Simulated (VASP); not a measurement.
# NaF (a cell with a defect) in VASP: single point with PBEsol

Aim: the single point of NaF (a cell with a defect) with PBEsol.

Everything below comes from runs of VASP 6.6.1. Logs are shortened: lines on timing, memory, paths and dates and some standing lists are left out, and cuts for length are marked.

### 1 The cell of the first run

The cell holds a defect, 62 atoms: a = 9.260 Å, b = 9.260 Å, c = 9.260 Å, α = 90.00°, β = 90.00°, γ = 90.00°.

### 2 Single point, PBEsol

File INCAR:

```
PREC = Accurate
ENCUT = 520
EDIFF = 1E-7
ISMEAR = -1
SIGMA = 0.05
LREAL = Auto
LASPH = True
NELM = 100
ALGO = Normal
ISIF = 2
LWAVE = False
LCHARG = True
GGA = PS
LELF = True
LVHAR = True
NBANDS = 254
ISYM = 0
```

File KPOINTS:

```
Automatic mesh
0
Gamma
  1 1 1
  0.25 0.25 0.25
```

File POSCAR:

```
NaF
1.0
    9.2600000000      0.0000000000      0.0000000000
    0.0000000000      9.2600000000      0.0000000000
    0.0000000000      0.0000000000      9.2600000000
F Na
31 31
Direct
    0.2499020000      0.0005680000      0.9998570000
    0.2475220000      0.5005100000      0.9999210000
    0.2318730000      0.5004350000      0.4999150000
    0.7521590000      0.0006700000      0.9997390000
    0.7530310000      0.0004630000      0.4999100000
    0.7521300000      0.5005060000      0.9998860000
    0.7647460000      0.5007510000      0.4998940000
    0.0018370000      0.2481940000      0.9999480000
    0.0095080000      0.2420330000      0.4999070000
    0.0018740000      0.7529510000      0.9999150000
    0.0093670000      0.7591510000      0.4998210000
    0.4992770000      0.2468780000      0.9997640000
    0.4931040000      0.2290880000      0.4999020000
    0.4993040000      0.7542700000      0.9998220000
    0.4932280000      0.7721120000      0.4996700000
    0.0071960000      0.0005810000      0.2543190000
    0.0070900000      0.0005480000      0.7454730000
    0.0013880000      0.5005300000      0.2485140000
    0.0013290000      0.5005650000      0.7513790000
    0.4966240000      0.0006460000      0.2523990000
    0.4964080000      0.0005060000      0.7470370000
    0.4982080000      0.5005930000      0.2354110000
    0.4981840000      0.5005700000      0.7643400000
    0.2503000000      0.2440800000      0.2546600000
    0.2502410000      0.2441690000      0.7451450000
    0.2502790000      0.7568720000      0.2546250000
    0.2502380000      0.7569150000      0.7450090000
    0.7509210000      0.2484730000      0.2510430000
    0.7508980000      0.2485410000      0.7487210000
    0.7510220000      0.7527240000      0.2507660000
    0.7509370000      0.7526190000      0.7488480000
    0.9989270000      0.0005320000      0.9999410000
    0.9836860000      0.0006620000      0.4998610000
    0.9989160000      0.5005740000      0.9998920000
    0.9981810000      0.5004900000      0.4999380000
    0.5035730000      0.0005690000      0.9997470000
    0.5212150000      0.0006030000      0.4997100000
    0.5010540000      0.5005430000      0.9998740000
    0.2517160000      0.2542020000      0.9998380000
    0.2589680000      0.2746020000      0.4998570000
    0.2517640000      0.7468020000      0.9998110000
    0.2590660000      0.7262620000      0.4997650000
    0.7492120000      0.2529760000      0.9998600000
    0.7411240000      0.2596650000      0.4998500000
    0.7492030000      0.7481690000      0.9997720000
    0.7416360000      0.7418580000      0.4997870000
    0.2532320000      0.0004220000      0.2322810000
    0.2530620000      0.0005480000      0.7674310000
    0.2548520000      0.5004910000      0.2530680000
    0.2548610000      0.5004980000      0.7467350000
    0.7496160000      0.0005810000      0.2484550000
    0.7495580000      0.0006030000      0.7511470000
    0.7435030000      0.5006670000      0.2548860000
    0.7434040000      0.5006060000      0.7448150000
    0.0001880000      0.2526760000      0.2510090000
    0.0000760000      0.2526650000      0.7488240000
    0.0001490000      0.7484930000      0.2509060000
    0.0000710000      0.7484030000      0.7487600000
    0.5007360000      0.2572010000      0.2547780000
    0.5007490000      0.2571920000      0.7448580000
    0.5008470000      0.7439440000      0.2547530000
    0.5008090000      0.7439310000      0.7446770000
```

Potentials or basis: VASP PAW PBE potentials, release 64 (F, Na_pv).

Run with:

```console
> cat potpaw_PBE.64/F/POTCAR potpaw_PBE.64/Na_pv/POTCAR > POTCAR
> mpirun -np 1 vasp_std > vasp.out
```

OUTCAR:

```text
PREC = Accurate
   ENCUT = 520
   EDIFF = 1E-7
   ISMEAR = -1
   LREAL = Auto
   LASPH = True
   NELM = 100
   ISIF = 2
   GGA = PS
   ISYM = 0

 ion  position               nearest neighbor table
   1  0.250  0.001  1.000-  48 2.15  47 2.15  32 2.32  39 2.35  36 2.35
   2  0.248  0.501  1.000-  41 2.28  39 2.28  34 2.30  49 2.35  50 2.35  38 2.35
   3  0.232  0.500  0.500-  40 2.11  42 2.11  35 2.16  50 2.30  49 2.30
   4  0.752  0.001  1.000-  32 2.29  36 2.30  52 2.30  51 2.30  43 2.34  45 2.34
   5  0.753  0.000  0.500-  33 2.14  37 2.15  52 2.33  51 2.33
   6  0.752  0.501  1.000-  34 2.29  43 2.29  45 2.29  38 2.32
   7  0.765  0.501  0.500-  35 2.16  46 2.24  44 2.24  54 2.28  53 2.28
   8  0.002  0.248  1.000-  32 2.29  39 2.31  55 2.33  56 2.33  34 2.34  43 2.34
   9  0.010  0.242  0.500-  33 2.25  55 2.31  56 2.31  40 2.33
  10  0.002  0.753  1.000-  32 2.29  41 2.31  57 2.32  58 2.33  34 2.34  45 2.34
  11  0.009  0.759  0.500-  33 2.25  57 2.31  58 2.31  42 2.33
  12  0.499  0.247  1.000-  36 2.28  39 2.29  43 2.32  38 2.35
  13  0.493  0.229  0.500-  37 2.13  40 2.21  60 2.28  59 2.29  44 2.31
  14  0.499  0.754  1.000-  36 2.28  41 2.29  45 2.31  38 2.35
  15  0.493  0.772  0.500-  37 2.13  42 2.21  61 2.28  62 2.28  46 2.32
  16  0.007  0.001  0.254-  33 2.28  47 2.29  57 2.34  55 2.34
  17  0.007  0.001  0.745-  33 2.28  48 2.29  56 2.34  58 2.34
[... 8 lines left out ...]
  26  0.250  0.757  0.255-  47 2.26  42 2.29  57 2.32  61 2.32
  27  0.250  0.757  0.745-  48 2.27  42 2.29  58 2.32  62 2.32
  28  0.751  0.248  0.251-  51 2.30  44 2.31  55 2.31  59 2.32  43 2.33  53 2.34
  29  0.751  0.249  0.749-  52 2.30  56 2.31  44 2.31  60 2.32  43 2.33  54 2.34
  30  0.751  0.753  0.251-  51 2.30  57 2.31  46 2.31  61 2.32  45 2.32  53 2.34
  31  0.751  0.753  0.749-  52 2.30  58 2.31  46 2.31  62 2.32  45 2.32  54 2.33
  32  0.999  0.001  1.000-   4 2.29  10 2.29   8 2.29   1 2.32
  33  0.984  0.001  0.500-   5 2.14   9 2.25  11 2.25  16 2.28  17 2.28
  34  0.999  0.501  1.000-   6 2.29  19 2.30   2 2.30  18 2.30  10 2.34   8 2.34
  35  0.998  0.500  0.500-   7 2.16   3 2.16  18 2.33  19 2.33
  36  0.504  0.001  1.000-  14 2.28  12 2.28   4 2.30  20 2.34  21 2.34   1 2.35
  37  0.521  0.001  0.500-  15 2.13  13 2.13   5 2.15  20 2.30  21 2.30
  38  0.501  0.501  1.000-  23 2.18  22 2.18   6 2.32   2 2.35  12 2.35  14 2.35
  39  0.252  0.254  1.000-   2 2.28  12 2.29   8 2.31   1 2.35
  40  0.259  0.275  0.500-   3 2.11  13 2.21  24 2.29  25 2.29   9 2.33
  41  0.252  0.747  1.000-   2 2.28  14 2.29  10 2.31
  42  0.259  0.726  0.500-   3 2.11  15 2.21  26 2.29  27 2.29  11 2.33
  43  0.749  0.253  1.000-   6 2.29  12 2.32  29 2.33  28 2.33   4 2.34   8 2.34
  44  0.741  0.260  0.500-   7 2.24  28 2.31  29 2.31  13 2.31
  45  0.749  0.748  1.000-   6 2.29  14 2.31  31 2.32  30 2.32   4 2.34  10 2.34
  46  0.742  0.742  0.500-   7 2.24  30 2.31  31 2.31  15 2.32
  47  0.253  0.000  0.232-   1 2.15  20 2.26  26 2.26  24 2.27  16 2.29
  48  0.253  0.001  0.767-   1 2.15  21 2.26  25 2.27  27 2.27  17 2.29
  49  0.255  0.500  0.253-  22 2.26   3 2.30   2 2.35  18 2.35
  50  0.255  0.500  0.747-  23 2.26   3 2.30   2 2.35  19 2.35
  51  0.750  0.001  0.248-  30 2.30  28 2.30   4 2.30   5 2.33  20 2.34
  52  0.750  0.001  0.751-  29 2.30  31 2.30   4 2.30   5 2.33  21 2.34
  53  0.744  0.501  0.255-   7 2.28  22 2.28  30 2.34  28 2.34
  54  0.743  0.501  0.745-   7 2.28  23 2.28  31 2.33  29 2.34
  55  0.000  0.253  0.251-  18 2.30   9 2.31  28 2.31  24 2.32   8 2.33  16 2.34
  56  0.000  0.253  0.749-  19 2.30  29 2.31   9 2.31  25 2.32   8 2.33  17 2.34
  57  0.000  0.748  0.251-  18 2.30  30 2.31  11 2.31  26 2.32  10 2.32  16 2.34
  58  0.000  0.748  0.749-  19 2.30  31 2.31  11 2.31  27 2.32  10 2.33  17 2.34
  59  0.501  0.257  0.255-  22 2.26  13 2.29  28 2.32  24 2.32
  60  0.501  0.257  0.745-  23 2.26  13 2.28  29 2.32  25 2.32
  61  0.501  0.744  0.255-  22 2.26  15 2.28  30 2.32  26 2.32
  62  0.501  0.744  0.745-  23 2.26  15 2.28  31 2.32  27 2.32

IMPORTANT INFORMATION: All symmetrisations will be switched off!
NOSYMM: (Re-)initialisation of all symmetry stuff for point group C_1.

----------------------------------------------------------------------------------------

                                     Primitive cell

  volume of cell :     794.0228

  direct lattice vectors                    reciprocal lattice vectors
     9.260000000  0.000000000  0.000000000     0.107991361  0.000000000  0.000000000
     0.000000000  9.260000000  0.000000000     0.000000000  0.107991361  0.000000000
     0.000000000  0.000000000  9.260000000     0.000000000  0.000000000  0.107991361

  length of vectors
     9.260000000  9.260000000  9.260000000     0.107991361  0.107991361  0.107991361

[... 148 lines left out ...]
     0.250000000  0.250000000  0.250000000

 Subroutine IBZKPT returns following result:
 ===========================================

 Found      4 irreducible k-points:

 Following reciprocal coordinates:
            Coordinates               Weight
  0.250000  0.250000  0.250000      2.000000
 -0.250000  0.250000  0.250000      2.000000
 -0.250000 -0.250000  0.250000      2.000000
  0.250000 -0.250000  0.250000      2.000000
   k-points           NKPTS =      4   k-points in BZ     NKDIM =      4   number of bands    NBANDS=    254
   number of dos      NEDOS =    301   number of ions     NIONS =     62
   total plane-waves  NPLWV = 343000
   dimension x,y,z NGX =    70 NGY =   70 NGZ =   70
   dimension x,y,z NGXF=   140 NGYF=  140 NGZF=  140
   ions per type =              31  31
   NGX,Y,Z   is equivalent  to a cutoff of  12.57, 12.57, 12.57 a.u.
   NGXF,Y,Z  is equivalent  to a cutoff of  25.13, 25.13, 25.13 a.u.
 SYSTEM =  unknown system
   PREC   = accura    normal or accurate (medium, high low for compatibility)
   ISTART =      0    job   : 0-new  1-cont  2-samecut
   ICHARG =      2    charge: 1-file 2-atom 10-const
   ISPIN  =      1    spin polarized calculation?
   LNONCOLLINEAR =      F non collinear calculations
   LSORBIT =      F    spin-orbit coupling
   LASPH  =      T    aspherical Exc in radial PAW
   ENCUT  =  520.0 eV  38.22 Ry    6.18 a.u.  17.22 17.22 17.22*2*pi/ulx,y,z
   NELM   =    100;   NELMIN=  2; NELMDL= -5     # of ELM steps
   EDIFF  = 0.1E-06   stopping-criterion for ELM
   LREAL  =      T    real-space projection
   EDIFFG = 0.1E-05   stopping-criterion for IOM
   NSW    =      0    number of steps for IOM
   IBRION =     -1    ionic relax: 0-MD 1-quasi-New 2-CG
   NFREE  =      0    steps in history (QN), initial steepest desc. (CG)
   ISIF   =      2    stress and relaxation
   ISYM   =      0    0-nonsym 1-usesym 2-fastsym
   POTIM  = 0.5000    time-step for ionic-motion
   TEBEG  =    0.0;   TEEND  =   0.0 temperature during run
   PSTRESS=    0.0 pullay stress
   NELECT =     434.0000    total number of electrons
   NUPDOWN=      -1.0000    fix difference up-down
   EMIN   =  10.00;   EMAX   =-10.00  energy-range for DOS
   EFERMI =   0.00;   METHOD = LEGACY
   ISMEAR =    -1;   SIGMA  =   0.05  broadening in eV -4-tet -1-fermi 0-gaus
   EFERMI_NEDOS =   21; number of points for ismear=-14 and -15
   IALGO  =     38    algorithm
   IMIX   =      4    mixing-type and parameters
     AMIX     =   0.40;   BMIX     =  1.00
     AMIX_MAG =   1.60;   BMIX_MAG =  1.00
  volume/ion in A,a.u.               =      12.81        86.42
  Fermi-wavevector in a.u.,A,eV,Ry     =   1.338527  2.529449 24.376934  1.791654
  Thomas-Fermi vector in A             =   2.466990
   LORBIT       =      0    0 simple, 1 ext, 2 COOP (PROOUT), +10 PAW based schemes
   GGA     = PS    functional components
   LHFCALC =     F    Hartree Fock is set to
   AEXX    =    0.0000 exact exchange contribution
   IVDW    =     0    specifies the selected vdW correction
   LEPSILON=     F    determine dielectric tensor
   LRPA    =     F    only Hartree local field effects (RPA)
 non-spin polarized calculation
  energy-cutoff  :      520.00
  volume of cell :      794.02
 maximum number of plane-waves:     21404
 NGX is ok and might be reduce to    70

 number of electron     433.9999766 magnetization

 Free energy of the ion-electron system (eV)
  ---------------------------------------------------
  ext. energy  EPLUGINS =         0.00000000
  ---------------------------------------------------
  free energy    TOTEN  =      -269.93879735 eV

  energy without entropy =     -269.93879735  energy(sigma->0) =     -269.93879735

 E-fermi :  -0.7875     XC(G=0):  -9.1340

 val. band max:       -2.0374923650   @ k =  -0.2500  -0.2500   0.2500
 cond. band min:       3.6864976026   @ k =   0.2500   0.2500   0.2500
 fundamental gap:      5.7239899676
 Fermi energy:        -0.7874864445

 k-point     1 :       0.2500    0.2500    0.2500
  band No.  band energies     occupation
      1     -22.2085      2.00000
      2     -22.0730      2.00000
      3     -22.0424      2.00000
      4     -22.0300      2.00000
      5     -21.9458      2.00000
      6     -21.9400      2.00000
[... 917 lines left out ...]
    228       7.4712      0.00000
    229       7.9032      0.00000
 [bands above 229 left out]

------------------------ aborting loop because EDIFF is reached ----------------------------------------

  FORCE on cell =-STRESS in cart. coord.  units (eV):
  Direction    XX          YY          ZZ          XY          YZ          ZX
  --------------------------------------------------------------------------------------
  -------------------------------------------------------------------------------------
  Total        1.6639283      2.8589064      1.6568895      0.0068961      0.0019762     -0.0033914
  in kB        3.3574707      5.7686947      3.3432679      0.0139148      0.0039875     -0.0068432
  external PRESSURE =       4.1564777 kB  Pullay stress =       0.0000000 kB

 VOLUME and BASIS-vectors are now :
 -----------------------------------------------------------------------------
  energy-cutoff  :      520.00
  volume of cell :      794.02
      direct lattice vectors                 reciprocal lattice vectors
     9.260000000  0.000000000  0.000000000     0.107991361  0.000000000  0.000000000
     0.000000000  9.260000000  0.000000000     0.000000000  0.107991361  0.000000000
     0.000000000  0.000000000  9.260000000     0.000000000  0.000000000  0.107991361

 POSITION                                       TOTAL-FORCE (eV/Angst)
 -----------------------------------------------------------------------------------
      2.31409      0.00526      9.25868         0.001855     -0.003263     -0.000622
      2.29205      4.63472      9.25927        -0.001989     -0.001282     -0.000220
      2.14714      4.63403      4.62921         0.023636      0.001382     -0.000883
      6.96499      0.00620      9.25758        -0.002017     -0.003859      0.002837
      6.97307      0.00429      4.62917        -0.013512      0.002942     -0.001863
      6.96472      4.63469      9.25894        -0.000937     -0.000416      0.000530
[... 54 lines left out ...]
      4.63784      6.88892      2.35901         0.002540      0.001147     -0.003400
      4.63749      6.88880      6.89571         0.001458      0.000987      0.005362
 -----------------------------------------------------------------------------------
    total drift:                                0.005584      0.004347     -0.000941

  FREE ENERGIE OF THE ION-ELECTRON SYSTEM (eV)
  ---------------------------------------------------
  free  energy   TOTEN  =      -269.9387973513 eV

  energy  without entropy=     -269.9387973513  energy(sigma->0) =     -269.93879735
```

Wall time 71 min (1 thread of Intel Xeon 8259CL, shared host); peak memory 0.98 GiB.

Results:

```
Free energy            : -269.9388 eV
Pressure               : 0.4 GPa
Largest force          : 0.035 eV/Å
Band gap on the k mesh : 5.72 eV
```

Forces on the atoms (eV/Å):
```
F    0.002 -0.003 -0.001
F   -0.002 -0.001  0.000
F    0.024  0.001 -0.001
F   -0.002 -0.004  0.003
F   -0.014  0.003 -0.002
F   -0.001  0.000  0.001
F   -0.012 -0.003 -0.001
F   -0.002  0.001 -0.001
F   -0.005 -0.010  0.000
F    0.001 -0.001 -0.001
F    0.002  0.014  0.001
F    0.003  0.001  0.001
F   -0.021  0.006 -0.003
F    0.001  0.001  0.000
F   -0.022 -0.010  0.000
F   -0.001  0.000  0.006
F    0.001  0.001 -0.007
F   -0.008  0.002 -0.001
F   -0.008  0.000 -0.002
F    0.001 -0.002 -0.003
F    0.005  0.001  0.005
F   -0.002  0.000  0.015
F   -0.001  0.000 -0.016
F   -0.002 -0.001  0.000
F   -0.003  0.000 -0.001
F   -0.003  0.002 -0.002
F   -0.004  0.002  0.000
F    0.002  0.002 -0.003
F    0.001  0.001  0.002
F    0.002 -0.003  0.002
F    0.002 -0.001 -0.003
Na   0.001  0.002 -0.002
Na   0.027 -0.001  0.001
Na   0.001 -0.001  0.001
Na  -0.006  0.001 -0.001
Na   0.001  0.001  0.000
Na  -0.025 -0.001  0.002
Na  -0.001  0.001 -0.001
Na   0.001  0.000  0.001
Na   0.006 -0.026  0.001
Na   0.001  0.000  0.000
Na   0.005  0.029  0.002
Na   0.001 -0.001  0.000
Na   0.017  0.001  0.000
Na   0.001  0.001  0.001
Na   0.009 -0.005  0.001
Na  -0.008  0.003  0.033
Na  -0.006 -0.001 -0.034
Na  -0.001  0.000 -0.006
Na  -0.002  0.000  0.005
Na   0.008  0.001  0.001
Na   0.007  0.000  0.000
Na   0.006 -0.002  0.000
Na   0.008  0.000  0.002
Na   0.000 -0.003  0.003
Na   0.002 -0.002 -0.003
Na   0.002  0.000  0.005
Na   0.003  0.004 -0.003
Na   0.004 -0.001 -0.003
Na   0.002 -0.001  0.005
Na   0.003  0.001 -0.003
Na   0.001  0.001  0.005
```

Stress tensor (GPa, compression positive):
```
0.34 0.00 0.00
0.00 0.58 0.00
0.00 0.00 0.33
```

Levels at points of the mesh, in eV from the valence-band top:
| k point | band 213 | band 214 | band 215 | band 216 | band 217 | band 218 | band 219 | band 220 | band 221 | band 222 |
| --- | --- | --- | --- | --- | --- | --- | --- | --- | --- | --- |
| (0.25, 0.25, 0.25) | -0.22 | -0.20 | -0.14 | -0.08 | 0.00 | 5.72 | 6.88 | 7.61 | 7.64 | 8.21 |

Caveat: the PAW data sets were made with another functional, which shifts forces and pressure a little.
